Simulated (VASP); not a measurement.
Wanted: the native input for a VASP 6.6.1 run.

```yaml
Task: single point
Functional: PBE
Potentials_or_basis: VASP PAW PBE potentials, release 64 (Ta_pv, Nb_sv, B)
Cutoff: 500 eV
k_mesh: 4 × 4 × 3
Occupations: gaussian, width 0.2 eV
Spin: no spin polarisation
Dipole_correction: no
Further_INCAR_settings: ALGO = Normal; EDIFF = 1e-06; NBANDS = 41
```

The structure of Ta2Nb3B lies in POSCAR:

```
Ta2Nb3B
1.0
    4.2329392303      0.0000000000      0.0000000000
    0.0000000000      4.2329392303      0.0000000000
    0.0000000000      0.0000000000      6.0707070493
Ta Nb B
2 3 1
Direct
    0.5000000000      0.0000000000     -0.0047705806
    0.0000000000      0.5000000000     -0.0047705806
    0.5000000000      0.5000000000      0.2731533077
    0.5000000000      0.0000000000      0.5470951395
    0.0000000000      0.5000000000      0.5470951395
    0.5000000000      0.5000000000      0.7745704045
```

The cell was generated, and may not be a known phase.

One way to write it, as run:

INCAR

```
SYSTEM = Ta2Nb3B
PREC = Accurate
ENCUT = 500
EDIFF = 1E-6
ISMEAR = 0
SIGMA = 0.2
LREAL = .False.
LASPH = .True.
NELM = 120
ALGO = Normal
ISIF = 2
LWAVE = .False.
LCHARG = .False.
GGA = PE
NBANDS = 41
GGA_COMPAT = .False.
```

KPOINTS

```
regular mesh
0
Gamma
  4 4 3
  0 0 0
```

Potentials or basis: VASP PAW PBE potentials, release 64 (Ta_pv, Nb_sv, B).

Command:

```sh
$ cat potpaw_PBE.64/Ta_pv/POTCAR potpaw_PBE.64/Nb_sv/POTCAR potpaw_PBE.64/B/POTCAR > POTCAR
$ mpirun -np 1 vasp_std > vasp.out
```

Results of the run:

```yaml
Pressure: 0.1 GPa
Largest_force: 0.049 eV/Å
Band_gap_on_the_k_mesh: zero (bands 32 and 33 overlap by 0.67 eV)
```

Caveat: the k points lie up to 0.37 Å⁻¹ apart, too coarse for converged energies and pressures of a metal; spin-orbit coupling is left out, which moves the levels of the heavy elements.

Run time: 56 s on 1 thread of Intel Xeon 8481C, with other jobs on the host, peak memory 0.23 GiB.
